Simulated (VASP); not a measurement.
# Hf (P6_3/mmc) in VASP: notebook

The runs below take Hf through single point, relaxation of cell and atoms, with PBEsol.

All numbers are computed with VASP 6.6.1; they aren't measurements. Logs are shortened: lines on timing, memory, paths and dates and some standing lists are left out, and cuts for length are marked.

## Step 1: The cell of the first run

It takes space group P6_3/mmc (No. 194, hexagonal). Conventional cell: a = 3.158 Å, b = 3.158 Å, c = 4.996 Å, α = 90.00°, β = 90.00°, γ = 120.00°. Within 4.1 Å of Hf (site symmetry -6m2) lie 12 Hf at 3.09 to 3.16 Å.

## Step 2: Single point, PBEsol

Contents of INCAR:

```
PREC     = Accurate       # precision mode
ENCUT    = 500            # plane-wave cutoff, eV
EDIFF    = 1E-6           # SCF threshold, eV
ISMEAR   = -1             # smearing method
SIGMA    = 0.05           # smearing width, eV
LREAL    = False          # projectors in reciprocal space
LASPH    = True           # aspherical terms in the spheres
NELM     = 120            # most SCF steps
ALGO     = Normal         # electronic algorithm
ISIF     = 2              # what is computed and relaxed
LWAVE    = False          # write WAVECAR
LCHARG   = False          # write CHGCAR
GGA      = PS             # functional
NBANDS   = 17             # bands
GGA_COMPAT= False
```

Contents of KPOINTS:

```
regular mesh
0
Gamma
  9 9 5
```

Contents of POSCAR:

```
Hf
1.0
    3.1583764601      0.0000000000      0.0000000000
   -1.5791882301      2.7352342492      0.0000000000
    0.0000000000      0.0000000000      4.9964550794
Hf
2
Direct
    0.3333333333      0.6666666667      0.2500000000
    0.6666666667      0.3333333333      0.7500000000
```

Potentials or basis: VASP PAW PBE potentials, release 64 (Hf_pv).

The run is started by

```sh
> cat potpaw_PBE.64/Hf_pv/POTCAR > POTCAR
> mpirun -np 1 vasp_std > vasp.out
```

OUTCAR:

```text
PREC = Accurate
   ENCUT = 500
   EDIFF = 1E-6
   ISMEAR = -1
   LREAL = False
   LASPH = True
   NELM = 120
   ISIF = 2
   GGA = PS

 ion  position               nearest neighbor table
   1  0.333  0.667  0.250-   2 3.09   2 3.09   2 3.09   2 3.09   2 3.09   2 3.09
   2  0.667  0.333  0.750-   1 3.09   1 3.09   1 3.09   1 3.09   1 3.09   1 3.09

  LATTYP: Found a hexagonal cell.
 ALAT       =     3.1583764601
 C/A-ratio  =     1.5819694525

  Lattice vectors:

 A1 = (   3.1583764601,   0.0000000000,   0.0000000000)
 A2 = (  -1.5791882301,   2.7352342492,   0.0000000000)
 A3 = (   0.0000000000,   0.0000000000,   4.9964550794)

Analysis of symmetry for initial positions (statically):
=====================================================================
 Subroutine PRICEL returns:
 Original cell was already a primitive cell.

 Routine SETGRP: Setting up the symmetry group for a
 hexagonal supercell.

 Subroutine GETGRP returns: Found 24 space group operations
 (whereof 12 operations were pure point group operations)
 out of a pool of 24 trial point group operations.

The static configuration has the point symmetry D_3d.
 The point group associated with its full space group is D_6h.

Analysis of symmetry for dynamics (positions and initial velocities):
=====================================================================
 Subroutine PRICEL returns:
 Original cell was already a primitive cell.

 Routine SETGRP: Setting up the symmetry group for a
 hexagonal supercell.

 Subroutine GETGRP returns: Found 24 space group operations
 (whereof 12 operations were pure point group operations)
 out of a pool of 24 trial point group operations.

The dynamic configuration has the point symmetry D_3d.
 The point group associated with its full space group is D_6h.

 Subroutine INISYM returns: Found 24 space group operations
 (whereof 12 operations are pure point group operations),
 and found     1 'primitive' translations

----------------------------------------------------------------------------------------

                                     Primitive cell

  volume of cell :      43.1639

  direct lattice vectors                    reciprocal lattice vectors
     3.158376460  0.000000000  0.000000000     0.316618368  0.182799700  0.000000000
    -1.579188230  2.735234249  0.000000000     0.000000000  0.365599400  0.000000000
     0.000000000  0.000000000  4.996455079     0.000000000  0.000000000  0.200141897

  length of vectors
     3.158376460  3.158376460  4.996455079     0.365599400  0.365599400  0.200141897

  position of ions in fractional coordinates (direct lattice)
     0.333333333  0.666666667  0.250000000
     0.666666667  0.333333333  0.750000000

  ion indices of the primitive-cell ions
   primitive index   ion index
                 1           1
                 2           2

----------------------------------------------------------------------------------------

 KPOINTS: regular mesh

Automatic generation of k-mesh.
 Grid dimensions read from file:
 generate k-points for:    9    9    5

 Generating k-lattice:

  Cartesian coordinates                     Fractional coordinates (reciprocal lattice)
     0.035179819  0.020311078  0.000000000     0.111111111  0.000000000  0.000000000
     0.000000000  0.040622156  0.000000000     0.000000000  0.111111111  0.000000000
     0.000000000  0.000000000  0.040028379     0.000000000  0.000000000  0.200000000

  Length of vectors
     0.040622156  0.040622156  0.040028379

  Shift w.r.t. Gamma in fractional coordinates (k-lattice)
     0.000000000  0.000000000  0.000000000

 Subroutine IBZKPT returns following result:
 ===========================================

 Found     36 irreducible k-points:

 Following reciprocal coordinates:
            Coordinates               Weight
  0.000000  0.000000  0.000000      1.000000
  0.111111  0.000000  0.000000      6.000000
  0.222222  0.000000  0.000000      6.000000
  0.333333  0.000000  0.000000      6.000000
  0.444444  0.000000  0.000000      6.000000
  0.111111  0.111111  0.000000      6.000000
[... 16 lines left out ...]
  0.333333  0.222222  0.200000     24.000000
  0.333333  0.333333  0.200000      4.000000
 [... further k-points ...]
   k-points           NKPTS =     36   k-points in BZ     NKDIM =     36   number of bands    NBANDS=     17
   number of dos      NEDOS =    301   number of ions     NIONS =      2
   total plane-waves  NPLWV =  20736
   dimension x,y,z NGX =    24 NGY =   24 NGZ =   36
   dimension x,y,z NGXF=    48 NGYF=   48 NGZF=   72
   ions per type =               2
   NGX,Y,Z   is equivalent  to a cutoff of  12.63, 12.63, 11.98 a.u.
   NGXF,Y,Z  is equivalent  to a cutoff of  25.27, 25.27, 23.96 a.u.
 SYSTEM =  unknown system
   PREC   = accura    normal or accurate (medium, high low for compatibility)
   ISTART =      0    job   : 0-new  1-cont  2-samecut
   ICHARG =      2    charge: 1-file 2-atom 10-const
   ISPIN  =      1    spin polarized calculation?
   LNONCOLLINEAR =      F non collinear calculations
   LSORBIT =      F    spin-orbit coupling
   LASPH  =      T    aspherical Exc in radial PAW
   ENCUT  =  500.0 eV  36.75 Ry    6.06 a.u.   5.76  5.76  9.11*2*pi/ulx,y,z
   NELM   =    120;   NELMIN=  2; NELMDL= -5     # of ELM steps
   EDIFF  = 0.1E-05   stopping-criterion for ELM
   LREAL  =      F    real-space projection
   EDIFFG = 0.1E-04   stopping-criterion for IOM
   NSW    =      0    number of steps for IOM
   IBRION =     -1    ionic relax: 0-MD 1-quasi-New 2-CG
   NFREE  =      0    steps in history (QN), initial steepest desc. (CG)
   ISIF   =      2    stress and relaxation
   ISYM   =      2    0-nonsym 1-usesym 2-fastsym
   POTIM  = 0.5000    time-step for ionic-motion
   TEBEG  =    0.0;   TEEND  =   0.0 temperature during run
   PSTRESS=    0.0 pullay stress
   NELECT =      20.0000    total number of electrons
   NUPDOWN=      -1.0000    fix difference up-down
   EMIN   =  10.00;   EMAX   =-10.00  energy-range for DOS
   EFERMI =   0.00;   METHOD = LEGACY
   ISMEAR =    -1;   SIGMA  =   0.05  broadening in eV -4-tet -1-fermi 0-gaus
   EFERMI_NEDOS =   21; number of points for ismear=-14 and -15
   IALGO  =     38    algorithm
   IMIX   =      4    mixing-type and parameters
     AMIX     =   0.40;   BMIX     =  1.00
     AMIX_MAG =   1.60;   BMIX_MAG =  1.00
  volume/ion in A,a.u.               =      21.58       145.64
  Fermi-wavevector in a.u.,A,eV,Ry     =   1.266810  2.393923 21.834720  1.604807
  Thomas-Fermi vector in A             =   2.399991
   LORBIT       =      0    0 simple, 1 ext, 2 COOP (PROOUT), +10 PAW based schemes
   GGA     = PS    functional components
   LHFCALC =     F    Hartree Fock is set to
   AEXX    =    0.0000 exact exchange contribution
   IVDW    =     0    specifies the selected vdW correction
   LEPSILON=     F    determine dielectric tensor
   LRPA    =     F    only Hartree local field effects (RPA)
 non-spin polarized calculation
  energy-cutoff  :      500.00
  volume of cell :       43.16
 maximum number of plane-waves:      1107
 NGX is ok and might be reduce to    24

 number of electron      19.9999996 magnetization

 Free energy of the ion-electron system (eV)
  ---------------------------------------------------
  ext. energy  EPLUGINS =         0.00000000
  ---------------------------------------------------
  free energy    TOTEN  =       -21.01808236 eV

  energy without entropy =      -21.00756802  energy(sigma->0) =      -21.01282519

 E-fermi :   5.0447     XC(G=0): -11.5564

 val. band max:        4.9844266413   @ k =   0.0000   0.0000   0.4000
 cond. band min:       5.1036840674   @ k =   0.3333   0.2222   0.4000
 fundamental gap:      0.1192574261
 Fermi energy:         5.0446957697

 k-point     1 :       0.0000    0.0000    0.0000
  band No.  band energies     occupation
      1     -26.0027      2.00000
      2     -25.1533      2.00000
      3     -25.1533      2.00000
      4     -25.0179      2.00000
      5     -25.0089      2.00000
      6     -25.0089      2.00000
[... 9 lines left out ...]
     16       7.7004      0.00000
     17      10.5296      0.00000

 k-point     2 :       0.1111    0.0000    0.0000
  band No.  band energies     occupation
      1     -25.9669      2.00000
      2     -25.2296      2.00000
      3     -25.1786      2.00000
      4     -25.0891      2.00000
      5     -25.0346      2.00000
      6     -25.0191      2.00000
[... 9 lines left out ...]
     16       7.3961      0.00000
     17      10.8111      0.00000

 k-point     3 :       0.2222    0.0000    0.0000
  band No.  band energies     occupation
      1     -25.8677      2.00000
      2     -25.4228      2.00000
      3     -25.2830      2.00000
      4     -25.2397      2.00000
      5     -25.0848      2.00000
      6     -25.0476      2.00000
[... 9 lines left out ...]
     16       8.3887      0.00000
     17      11.2811      0.00000

 k-point     4 :       0.3333    0.0000    0.0000
  band No.  band energies     occupation
      1     -25.7311      2.00000
      2     -25.6417      2.00000
      3     -25.4894      2.00000
      4     -25.3055      2.00000
      5     -25.1654      2.00000
      6     -25.0826      2.00000
[... 9 lines left out ...]
     16       9.8308      0.00000
     17      11.5965      0.00000

 k-point     5 :       0.4444    0.0000    0.0000
  band No.  band energies     occupation
      1     -25.7831      2.00000
      2     -25.6177      2.00000
      3     -25.6086      2.00000
      4     -25.3468      2.00000
      5     -25.2512      2.00000
      6     -25.1064      2.00000
[... 9 lines left out ...]
     16      11.2982      0.00000
     17      11.7286      0.00000

 k-point     6 :       0.1111    0.1111    0.0000
  band No.  band energies     occupation
      1     -25.8992      2.00000
      2     -25.3421      2.00000
      3     -25.2852      2.00000
      4     -25.1699      2.00000
      5     -25.0682      2.00000
      6     -25.0536      2.00000
[... 9 lines left out ...]
     16       8.2116      0.00000
     17      11.0488      0.00000

 k-point     7 :       0.2222    0.1111    0.0000
  band No.  band energies     occupation
      1     -25.7801      2.00000
      2     -25.5313      2.00000
      3     -25.4473      2.00000
      4     -25.2687      2.00000
      5     -25.1347      2.00000
      6     -25.1044      2.00000
[... 9 lines left out ...]
     16       9.6256      0.00000
     17      11.2974      0.00000

 k-point     8 :       0.3333    0.1111    0.0000
  band No.  band energies     occupation
      1     -25.7104      2.00000
      2     -25.6431      2.00000
      3     -25.5675      2.00000
      4     -25.3588      2.00000
      5     -25.2253      2.00000
      6     -25.1450      2.00000
[... 9 lines left out ...]
     16      11.2980      0.00000
     17      11.4466      0.00000
[... 203 lines left out ...]
      1     -25.7824      2.00000
      2     -25.5199      2.00000
      3     -25.4348      2.00000
      4     -25.2829      2.00000
      5     -25.1378      2.00000
      6     -25.1101      2.00000
[... 9 lines left out ...]
     16       9.5012      0.00000
     17      11.0907      0.00000

 k-point    20 :       0.3333    0.1111    0.2000
  band No.  band energies     occupation
      1     -25.7995      2.00000
      2     -25.6559      2.00000
      3     -25.4879      2.00000
      4     -25.3440      2.00000
      5     -25.2100      2.00000
      6     -25.1492      2.00000
[... 9 lines left out ...]
     16      10.6241      0.00000
     17      11.7201      0.00000

 k-point    21 :       0.4444    0.1111    0.2000
  band No.  band energies     occupation
      1     -25.8411      2.00000
      2     -25.6974      2.00000
      3     -25.4833      2.00000
      4     -25.3472      2.00000
      5     -25.2577      2.00000
      6     -25.1667      2.00000
[... 9 lines left out ...]
     16      11.3818      0.00000
     17      12.0222      0.00000

 k-point    22 :       0.2222    0.2222    0.2000
  band No.  band energies     occupation
      1     -25.7470      2.00000
      2     -25.6498      2.00000
      3     -25.4438      2.00000
      4     -25.3964      2.00000
      5     -25.2236      2.00000
      6     -25.1640      2.00000
[... 9 lines left out ...]
     16      10.5920      0.00000
     17      11.7373      0.00000

 k-point    23 :       0.3333    0.2222    0.2000
  band No.  band energies     occupation
      1     -25.7576      2.00000
      2     -25.6716      2.00000
      3     -25.5259      2.00000
      4     -25.3780      2.00000
      5     -25.3055      2.00000
      6     -25.2168      2.00000
[... 9 lines left out ...]
     16      11.2968      0.00000
     17      11.8982      0.00000

 k-point    24 :       0.3333    0.3333    0.2000
  band No.  band energies     occupation
      1     -25.6543      2.00000
      2     -25.6543      2.00000
      3     -25.6538      2.00000
      4     -25.3976      2.00000
      5     -25.2896      2.00000
      6     -25.2896      2.00000
[... 9 lines left out ...]
     16      10.5161      0.00000
     17      11.4368      0.00000

 [... further k-points ...]

------------------------ aborting loop because EDIFF is reached ----------------------------------------

  FORCE on cell =-STRESS in cart. coord.  units (eV):
  Direction    XX          YY          ZZ          XY          YZ          ZX
  --------------------------------------------------------------------------------------
  -------------------------------------------------------------------------------------
  Total       -0.0881930     -0.0881930     -0.1129482      0.0000000      0.0000000     -0.0000000
  in kB       -3.2735900     -3.2735900     -4.1924636      0.0000000      0.0000000     -0.0000000
  external PRESSURE =      -3.5798812 kB  Pullay stress =       0.0000000 kB

 VOLUME and BASIS-vectors are now :
 -----------------------------------------------------------------------------
  energy-cutoff  :      500.00
  volume of cell :       43.16
      direct lattice vectors                 reciprocal lattice vectors
     3.158376460  0.000000000  0.000000000     0.316618368  0.182799700  0.000000000
    -1.579188230  2.735234249  0.000000000     0.000000000  0.365599400  0.000000000
     0.000000000  0.000000000  4.996455079     0.000000000  0.000000000  0.200141897

 POSITION                                       TOTAL-FORCE (eV/Angst)
 -----------------------------------------------------------------------------------
     -0.00000      1.82349      1.24911        -0.000000      0.000000      0.000000
      1.57919      0.91174      3.74734         0.000000     -0.000000      0.000000
 -----------------------------------------------------------------------------------
    total drift:                               -0.000000      0.000000     -0.000000

  FREE ENERGIE OF THE ION-ELECTRON SYSTEM (eV)
  ---------------------------------------------------
  free  energy   TOTEN  =       -21.0180823633 eV

  energy  without entropy=      -21.0075680167  energy(sigma->0) =      -21.01282519
```

It took 15 s on 1 thread of Intel Xeon (Emerald Rapids), shared host; peak memory 0.16 GiB.

What came out:

```
Free energy            : -21.0181 eV
Pressure               : -0.4 GPa
Band gap on the k mesh : zero (bands 10 and 11 overlap by 1.52 eV)
```

Stress tensor (GPa, compression positive):
```
-0.33  0.00  0.00
 0.00 -0.33  0.00
 0.00  0.00 -0.42
```

Caveat: the PAW data sets were made with another functional, which shifts forces and pressure a little; spin-orbit coupling is left out, which moves the levels of the heavy elements.

[end of part 1 of 2]

The gap in the log of VASP goes by the Fermi energy; the results here count the filled bands.